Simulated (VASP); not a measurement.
Input of a VASP 6.6.1 run:

The input INCAR:

```
SYSTEM = K
ALGO     = Fast           ! electronic algorithm
EDIFF    = 1E-6           ! SCF threshold, eV
ENCUT    = 520            ! plane-wave cutoff, eV
GGA      = PE             ! functional
ISIF     = 2              ! what is computed and relaxed
ISMEAR   = 0              ! smearing method
LASPH    = .True.         ! aspherical terms in the spheres
LCHARG   = .False.        ! write CHGCAR
LREAL    = .False.        ! projectors in reciprocal space
LWAVE    = .False.        ! write WAVECAR
NBANDS   = 20             ! bands
NELM     = 80             ! most SCF steps
PREC     = Accurate       ! precision mode
SIGMA    = 0.1            ! smearing width, eV
```

Contents of KPOINTS:

```
k-points
0
Gamma
  15 15 15
  0 0 0
```

Contents of POSCAR:

```
K
1.0
    1.4353151796      0.8286796053      7.6156243188
   -1.4353151796      0.8286796053      7.6156243188
    0.0000000000     -1.6573592107      7.6156243187
K
3
Direct
    0.0000000000      0.0000000000      0.0000000000
    0.7798331138      0.7798331138      0.7798331138
    0.2201668862      0.2201668862      0.2201668862
```

Potentials or basis: VASP PAW PBE potentials, release 64 (K_sv).

The run is started by

```console
$ cat potpaw_PBE.64/K_sv/POTCAR > POTCAR
$ mpirun -np 1 vasp_std > vasp.out
```

**Question.** Estimate the largest force.

**Answer.** 0.015 eV/Å.

**Question.** What does it give for the band gap on the k mesh?

**Answer.** Zero (an odd number of electrons rules out a gap without spin polarisation).

**Question.** What does it give for the pressure?

**Answer.** 40.7 GPa.

Forces on the atoms (eV/Å):
```
K    0.000  0.000  0.000
K    0.000  0.000 -0.015
K    0.000  0.000  0.015
```

Caveat: the cell stands under pressure.

The PBE single point behind this (3 atoms in its input) needed 28 min (wall time) on one MPI rank of Intel Xeon 6975P-C (Granite Rapids). The host was shared, so the time is rough.
